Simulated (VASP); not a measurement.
# LaH (P4mm) in VASP: single point with PBE

Aim: the single point of LaH with PBE.

Program: VASP 6.6.1. These are calculated values, not measurements. Logs are shortened: lines on timing, memory, paths and dates and some standing lists are left out, and cuts for length are marked.

## (1) The cell of the first run

The typed cell holds 2 atoms: a = 3.611 Å, b = 3.611 Å, c = 4.421 Å, α = 90.00°, β = 90.00°, γ = 90.00°.

The cell was generated, and may not be a known phase.

## (2) Single point, PBE

Contents of INCAR:

```
SYSTEM = LaH
PREC = Accurate
ENCUT = 500
EDIFF = 1E-6
ISMEAR = 0
SIGMA = 0.2
LREAL = .FALSE.
LASPH = .TRUE.
NELM = 200
ALGO = Normal
ISIF = 2
LWAVE = .FALSE.
LCHARG = .FALSE.
GGA = PE
NBANDS = 13
GGA_COMPAT = .FALSE.
LMAXMIX = 6
```

Contents of KPOINTS:

```
regular mesh
0
G
  6 6 5
  0 0 0
```

Contents of POSCAR:

```
LaH
1.0
    3.6105887997      0.0000000000      0.0000000000
    0.0000000000      3.6105887997      0.0000000000
    0.0000000000      0.0000000000      4.4207834004
La H
1 1
Direct
    0.0000000000      0.0000000000      0.1815481162
    0.0000000000      0.0000000000      0.6812260138
```

Potentials or basis: VASP PAW PBE potentials, release 64 (La, H).

Started as:

```bash
cat potpaw_PBE.64/La/POTCAR potpaw_PBE.64/H/POTCAR > POTCAR
mpirun -np 1 vasp_std > vasp.out
```

OUTCAR:

```text
SYSTEM = LaH
   PREC = Accurate
   ENCUT = 500
   EDIFF = 1E-6
   ISMEAR = 0
   LREAL = .FALSE.
   LASPH = .TRUE.
   NELM = 200
   ISIF = 2
   GGA = PE

 ion  position               nearest neighbor table
   1  0.000  0.000  0.182-   2 2.21   2 2.21
   2  0.000  0.000  0.681-   1 2.21   1 2.21

  LATTYP: Found a simple tetragonal cell.
 ALAT       =     3.6105887997
 C/A-ratio  =     1.2243940381

  Lattice vectors:

 A1 = (   3.6105887997,   0.0000000000,   0.0000000000)
 A2 = (   0.0000000000,   3.6105887997,   0.0000000000)
 A3 = (   0.0000000000,   0.0000000000,   4.4207834004)

Analysis of symmetry for initial positions (statically):
=====================================================================
 Subroutine PRICEL returns:
 Original cell was already a primitive cell.

 Routine SETGRP: Setting up the symmetry group for a
 simple tetragonal supercell.

 Subroutine GETGRP returns: Found  8 space group operations
 (whereof  8 operations were pure point group operations)
 out of a pool of 16 trial point group operations.

The static configuration has the point symmetry C_4v.

Analysis of symmetry for dynamics (positions and initial velocities):
=====================================================================
 Subroutine PRICEL returns:
 Original cell was already a primitive cell.

 Routine SETGRP: Setting up the symmetry group for a
 simple tetragonal supercell.

 Subroutine GETGRP returns: Found  8 space group operations
 (whereof  8 operations were pure point group operations)
 out of a pool of 16 trial point group operations.

The dynamic configuration has the point symmetry C_4v.

 Subroutine INISYM returns: Found  8 space group operations
 (whereof  8 operations are pure point group operations),
 and found     1 'primitive' translations

----------------------------------------------------------------------------------------

                                     Primitive cell

  volume of cell :      57.6309

  direct lattice vectors                    reciprocal lattice vectors
     3.610588800  0.000000000  0.000000000     0.276963137  0.000000000  0.000000000
     0.000000000  3.610588800  0.000000000     0.000000000  0.276963137  0.000000000
     0.000000000  0.000000000  4.420783400     0.000000000  0.000000000  0.226204251

  length of vectors
     3.610588800  3.610588800  4.420783400     0.276963137  0.276963137  0.226204251

  position of ions in fractional coordinates (direct lattice)
     0.000000000  0.000000000  0.181548116
     0.000000000  0.000000000  0.681226014

  ion indices of the primitive-cell ions
   primitive index   ion index
                 1           1
                 2           2

----------------------------------------------------------------------------------------

 KPOINTS: regular mesh

Automatic generation of k-mesh.
 Grid dimensions read from file:
 generate k-points for:    6    6    5

 Generating k-lattice:

  Cartesian coordinates                     Fractional coordinates (reciprocal lattice)
     0.046160523  0.000000000  0.000000000     0.166666667  0.000000000  0.000000000
     0.000000000  0.046160523  0.000000000     0.000000000  0.166666667  0.000000000
     0.000000000  0.000000000  0.045240850     0.000000000  0.000000000  0.200000000

  Length of vectors
     0.046160523  0.046160523  0.045240850

  Shift w.r.t. Gamma in fractional coordinates (k-lattice)
     0.000000000  0.000000000  0.000000000

 Subroutine IBZKPT returns following result:
 ===========================================

 Found     30 irreducible k-points:

 Following reciprocal coordinates:
            Coordinates               Weight
  0.000000  0.000000  0.000000      1.000000
  0.166667  0.000000  0.000000      4.000000
  0.333333  0.000000  0.000000      4.000000
  0.500000  0.000000  0.000000      2.000000
  0.166667  0.166667  0.000000      4.000000
  0.333333  0.166667  0.000000      8.000000
[... 16 lines left out ...]
  0.333333  0.000000  0.400000      8.000000
  0.500000  0.000000  0.400000      4.000000
 [... further k-points ...]
   k-points           NKPTS =     30   k-points in BZ     NKDIM =     30   number of bands    NBANDS=     13
   number of dos      NEDOS =    301   number of ions     NIONS =      2
   total plane-waves  NPLWV =  25088
   dimension x,y,z NGX =    28 NGY =   28 NGZ =   32
   dimension x,y,z NGXF=    56 NGYF=   56 NGZF=   64
   ions per type =               1   1
   NGX,Y,Z   is equivalent  to a cutoff of  12.89, 12.89, 12.03 a.u.
   NGXF,Y,Z  is equivalent  to a cutoff of  25.78, 25.78, 24.07 a.u.
 SYSTEM =  LaH
   PREC   = accura    normal or accurate (medium, high low for compatibility)
   ISTART =      0    job   : 0-new  1-cont  2-samecut
   ICHARG =      2    charge: 1-file 2-atom 10-const
   ISPIN  =      1    spin polarized calculation?
   LNONCOLLINEAR =      F non collinear calculations
   LSORBIT =      F    spin-orbit coupling
   LASPH  =      T    aspherical Exc in radial PAW
   ENCUT  =  500.0 eV  36.75 Ry    6.06 a.u.   6.58  6.58  8.06*2*pi/ulx,y,z
   NELM   =    200;   NELMIN=  2; NELMDL= -5     # of ELM steps
   EDIFF  = 0.1E-05   stopping-criterion for ELM
   LREAL  =      F    real-space projection
   EDIFFG = 0.1E-04   stopping-criterion for IOM
   NSW    =      0    number of steps for IOM
   IBRION =     -1    ionic relax: 0-MD 1-quasi-New 2-CG
   NFREE  =      0    steps in history (QN), initial steepest desc. (CG)
   ISIF   =      2    stress and relaxation
   ISYM   =      2    0-nonsym 1-usesym 2-fastsym
   POTIM  = 0.5000    time-step for ionic-motion
   TEBEG  =    0.0;   TEEND  =   0.0 temperature during run
   PSTRESS=    0.0 pullay stress
   NELECT =      12.0000    total number of electrons
   NUPDOWN=      -1.0000    fix difference up-down
   EMIN   =  10.00;   EMAX   =-10.00  energy-range for DOS
   EFERMI =   0.00;   METHOD = LEGACY
   ISMEAR =     0;   SIGMA  =   0.20  broadening in eV -4-tet -1-fermi 0-gaus
   EFERMI_NEDOS =   21; number of points for ismear=-14 and -15
   IALGO  =     38    algorithm
   IMIX   =      4    mixing-type and parameters
     AMIX     =   0.40;   BMIX     =  1.00
     AMIX_MAG =   1.60;   BMIX_MAG =  1.00
  volume/ion in A,a.u.               =      28.82       194.46
  Fermi-wavevector in a.u.,A,eV,Ry     =   0.970324  1.833647 12.810278  0.941529
  Thomas-Fermi vector in A             =   2.100450
   LORBIT       =      0    0 simple, 1 ext, 2 COOP (PROOUT), +10 PAW based schemes
   GGA     = PE    functional components
   LHFCALC =     F    Hartree Fock is set to
   AEXX    =    0.0000 exact exchange contribution
   IVDW    =     0    specifies the selected vdW correction
   LEPSILON=     F    determine dielectric tensor
   LRPA    =     F    only Hartree local field effects (RPA)
 non-spin polarized calculation
 Gauss-broadening in eV      SIGMA  =   0.20
  energy-cutoff  :      500.00
  volume of cell :       57.63
 maximum number of plane-waves:      1500
 NGX is ok and might be reduce to    28

 number of electron      12.0000002 magnetization

 Free energy of the ion-electron system (eV)
  ---------------------------------------------------
  ext. energy  EPLUGINS =         0.00000000
  ---------------------------------------------------
  free energy    TOTEN  =        -7.59992848 eV

  energy without entropy =       -7.54362232  energy(sigma->0) =       -7.57177540

 E-fermi :   4.1116     XC(G=0):  -7.9746

 val. band max:        4.1057502345   @ k =   0.3333   0.1667   0.4000
 cond. band min:       4.1116948685   @ k =   0.1667   0.0000   0.0000
 fundamental gap:      0.0059446340
 Fermi energy:         4.1116272663

 k-point     1 :       0.0000    0.0000    0.0000
  band No.  band energies     occupation
      1     -29.0070      2.00000
      2     -12.5370      2.00000
      3     -12.2577      2.00000
      4     -12.2577      2.00000
      5      -0.4859      2.00000
      6       2.3763      2.00000
      7       3.6181      1.99952
      8       5.6719      0.00000
      9       5.7664      0.00000
     10       5.7685      0.00000
     11       5.7685      0.00000
     12       6.0163      0.00000
     13       6.0163      0.00000

 k-point     2 :       0.1667    0.0000    0.0000
  band No.  band energies     occupation
      1     -28.9829      2.00000
      2     -12.5229      2.00000
      3     -12.5100      2.00000
      4     -12.2347      2.00000
      5      -0.3226      2.00000
      6       2.8137      2.00000
      7       4.1117      0.99962
      8       5.6702      0.00000
      9       5.7064      0.00000
     10       5.7529      0.00000
     11       5.8039      0.00000
     12       5.9275      0.00000
     13       5.9990      0.00000

 k-point     3 :       0.3333    0.0000    0.0000
  band No.  band energies     occupation
      1     -28.9340      2.00000
      2     -13.0122      2.00000
      3     -12.4553      2.00000
      4     -12.1881      2.00000
      5       0.0211      2.00000
      6       3.4869      1.99999
      7       5.3251      0.00000
      8       5.5074      0.00000
      9       5.5203      0.00000
     10       5.6994      0.00000
     11       5.7436      0.00000
     12       5.9246      0.00000
     13       5.9474      0.00000
[... 305 lines left out ...]
 k-point    23 :       0.3333    0.0000    0.4000
  band No.  band energies     occupation
      1     -28.9226      2.00000
      2     -12.9949      2.00000
      3     -12.7344      2.00000
      4     -12.1787      2.00000
      5       2.0391      2.00000
      6       3.7407      1.99128
      7       4.0326      1.42354
      8       5.5153      0.00000
      9       5.6364      0.00000
     10       5.6552      0.00000
     11       5.9227      0.00000
     12       5.9388      0.00000
     13       6.1137      0.00000

 k-point    24 :       0.5000    0.0000    0.4000
  band No.  band energies     occupation
      1     -28.8979      2.00000
      2     -13.2208      2.00000
      3     -12.7020      2.00000
      4     -12.1553      2.00000
      5       2.2937      2.00000
      6       3.4226      2.00000
      7       4.0816      1.16819
      8       5.3741      0.00000
      9       5.6826      0.00000
     10       5.7920      0.00000
     11       5.9005      0.00000
     12       6.0783      0.00000
     13       6.1300      0.00000

 [... further k-points ...]

------------------------ aborting loop because EDIFF is reached ----------------------------------------

  FORCE on cell =-STRESS in cart. coord.  units (eV):
  Direction    XX          YY          ZZ          XY          YZ          ZX
  --------------------------------------------------------------------------------------
  -------------------------------------------------------------------------------------
  Total        0.0682770      0.0682770      0.1892868      0.0000000     -0.0000000      0.0000000
  in kB        1.8981462      1.8981462      5.2623012      0.0000000     -0.0000000      0.0000000
  external PRESSURE =       3.0195312 kB  Pullay stress =       0.0000000 kB

 VOLUME and BASIS-vectors are now :
 -----------------------------------------------------------------------------
  energy-cutoff  :      500.00
  volume of cell :       57.63
      direct lattice vectors                 reciprocal lattice vectors
     3.610588800  0.000000000  0.000000000     0.276963137  0.000000000  0.000000000
     0.000000000  3.610588800  0.000000000     0.000000000  0.276963137  0.000000000
     0.000000000  0.000000000  4.420783400     0.000000000  0.000000000  0.226204251

 POSITION                                       TOTAL-FORCE (eV/Angst)
 -----------------------------------------------------------------------------------
      0.00000      0.00000      0.80258         0.000000      0.000000     -0.010244
      0.00000      0.00000      3.01155        -0.000000     -0.000000      0.010244
 -----------------------------------------------------------------------------------
    total drift:                                0.000000      0.000000     -0.000997

  FREE ENERGIE OF THE ION-ELECTRON SYSTEM (eV)
  ---------------------------------------------------
  free  energy   TOTEN  =        -7.5999284754 eV

  energy  without entropy=       -7.5436223173  energy(sigma->0) =       -7.57177540
```

Run time: 22 s. Hardware: 1 thread of Intel Xeon 8481C, shared host; peak memory 0.19 GiB.

Results:

| Property | Result |
| --- | --- |
| Free energy | -7.5999 eV |
| Pressure | 0.3 GPa |
| Largest force | 0.010 eV/Å |
| Band gap on the k mesh | zero (bands 6 and 7 overlap by 0.69 eV) |

Forces on the atoms (eV/Å):
```
La   0.000  0.000 -0.010
H    0.000  0.000  0.010
```

Stress tensor (GPa, compression positive):
```
0.19 0.00 0.00
0.00 0.19 0.00
0.00 0.00 0.53
```

Levels at points of the mesh, in eV from the Fermi level:
```csv
k point,band 3,band 4,band 5,band 6,band 7,band 8,band 9,band 10
"(0.00, 0.00, 0.00)",-16.37,-16.37,-4.60,-1.74,-0.49,1.56,1.65,1.66
"(0.50, 0.00, 0.00)",-16.54,-16.28,-3.90,-0.22,0.99,1.18,1.46,1.64
"(0.50, 0.50, 0.00)",-17.21,-16.44,-3.41,-1.36,1.55,1.55,1.62,1.73
```

Caveat: spin-orbit coupling is left out, which moves the levels of the heavy elements.
